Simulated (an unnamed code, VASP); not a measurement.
Given: the input of a run of VASP 6.6.1 on TiC.

The input POSCAR:

```
TiC
1.0
    0.0000000000      2.1511833799      2.1511833799
    2.1511833799      0.0000000000      2.1511833799
    2.1511833799      2.1511833799      0.0000000000
Ti C
1 1
Direct
    0.0000000000      0.0000000000      0.0000000000
    0.5000000000      0.5000000000      0.5000000000
```

The input INCAR.step1:

```
PREC = Accurate
ENCUT = 520
EDIFF = 1E-5
ISMEAR = -1
SIGMA = 0.05
LREAL = F
LASPH = T
NELM = 100
ALGO = Normal
ISIF = 2
LWAVE = T
LCHARG = F
GGA = PE
NBANDS = 15
```

The input INCAR.step2:

```
PREC = Accurate
ENCUT = 520
EDIFF = 1E-6
ISMEAR = -1
SIGMA = 0.05
LREAL = F
LASPH = T
NELM = 100
ALGO = Normal
ISIF = 2
LWAVE = F
LCHARG = F
GGA = PE
LHFCALC = T
HFSCREEN = 0.2079
PRECFOCK = Normal
ISTART = 1
NBANDS = 15
```

The input KPOINTS:

```
Automatic mesh
0
Gamma
  6 6 6
```

Potentials or basis: VASP PAW PBE potentials, release 64 (Ti_sv, C).

Run with:

```bash
$ cat potpaw_PBE.64/Ti_sv/POTCAR potpaw_PBE.64/C/POTCAR > POTCAR
$ cp INCAR.step1 INCAR
$ mpirun -np 1 vasp_std > vasp.out
$ cp INCAR.step2 INCAR
$ mpirun -np 1 vasp_std > vasp.out
```

Question: Translate it to the unnamed code. Potentials there: unnamed-code PAW.

Answer: As run (the cutoff follows the program's own potentials):

input

```
crystal:
  lattice:
    - [0.0, 2.1511833799, 2.1511833799]
    - [2.1511833799, 0.0, 2.1511833799]
    - [2.1511833799, 2.1511833799, 0.0]
  atoms:
    - { symbol: Ti, position: [0.0, 0.0, 0.0] }
    - { symbol: C, position: [0.5, 0.5, 0.5] }
hamiltonian:
  xc: hse06
  pseudopotentials: { kind: paw }
kpoints:
  mp_grid: { grid: [6, 6, 6] }
scf:
  occupations: { method: fermi_dirac, width: 0.05 }
output:
  forces: true
  stress: true
  eigenvalues: true
```

Both were run:

|  | VASP | unnamed code | unnamed code less VASP |
| --- | --- | --- | --- |
| gap on the k mesh at the Fermi level (eV) | none | none | - |
| pressure (GPa) | 0.7 | 0.7 | +0.08 |

A gap of «none» marks a metal or a gap that the smearing closes.

The k mesh is coarse, so the values compare programs but aren't converged.

Time and hardware:

- unnamed code: 16 s of wall time on 1 NVIDIA H100 GPU, with 2 threads of an AMD EPYC 7R13 (Zen 3).

Each time is that of a single run on a host shared with other jobs, which can slow it. A time includes anything else that the run computed. The unnamed code was a development build.
